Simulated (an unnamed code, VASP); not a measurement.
# Pt: VASP beside the unnamed code

File INCAR:

```
PREC = Accurate
ENCUT = 500
EDIFF = 1E-6
ISMEAR = 0
SIGMA = 0.1
LREAL = False
LASPH = True
NELM = 200
ALGO = Normal
ISIF = 2
LWAVE = False
LCHARG = True
MAGMOM = 0 0 0
LORBIT = 11
LSORBIT = True
GGA_COMPAT = False
LORBMOM = True
LMAXMIX = 4
GGA = PS
LVHAR = True
NBANDS = 21
```

Contents of KPOINTS:

```
Automatic mesh
0
Gamma
  18 18 18
```

File POSCAR:

```
Pt
1.0
   -1.5604153263      1.5604153263      1.5604153263
    1.5604153263     -1.5604153263      1.5604153263
    1.5604153263      1.5604153263     -1.5604153263
Pt
1
Direct
    0.0000000000      0.0000000000      0.0000000000
```

Input for the unnamed code:

```yaml
crystal:
  lattice:
    - [-1.5604153263, 1.5604153263, 1.5604153263]
    - [1.5604153263, -1.5604153263, 1.5604153263]
    - [1.5604153263, 1.5604153263, -1.5604153263]
  atoms:
    - { symbol: Pt, position: [0.0, 0.0, 0.0] }
basis:
  ecutwfc: 420
kpoints:
  mp_grid: { grid: [18, 18, 18] }
hamiltonian:
  xc: pbesol
scf:
  occupations: { method: gaussian, width: 0.1 }
output:
  forces: true
  stress: true
  eigenvalues: true
magnetization:
  noncollinear: true
  spin_orbit: true
```

Alike in both runs: task single point; functional PBEsol; k mesh 18 × 18 × 18; occupations gaussian, width 0.1 eV; non-collinear spin, spin-orbit coupling.

```csv
,VASP,unnamed code
version,VASP 6.6.1,unnamed code
potentials or method,"VASP PAW PBE potentials, release 64 (Pt)","plane waves, PAW"
plane-wave cutoff (eV),500,420
valence electrons in the cell,10,18
```

|  | VASP | unnamed code | unnamed code less VASP |
| --- | --- | --- | --- |
| pressure (GPa) | 0.3 | 0.4 | +0.12 |

VASP's potentials were made for PBE, not for PBEsol. VASP's potentials hold 10 valence electrons a cell and the unnamed code's 18, so a difference there can come from the potentials and not from the codes.

Time and hardware:

|  | VASP | unnamed code |
| --- | --- | --- |
| wall time | not given | 3.4 s |
| run on | 1 core | 2 threads |
| processor | Intel Xeon 8259CL | Intel Xeon Platinum 8488C (Sapphire Rapids) |
| launch command | `mpirun -np 1 vasp_ncl > vasp.out` | `dft run input.yaml --threads 2 --pin off --max-ram 5120MiB --backend cpu --events-out ev --progress --plain --runs-dir out` |

Each time is that of a single run on a host shared with other jobs, which can slow it. A run may also have computed things that aren't shown. The unnamed code was a development build.
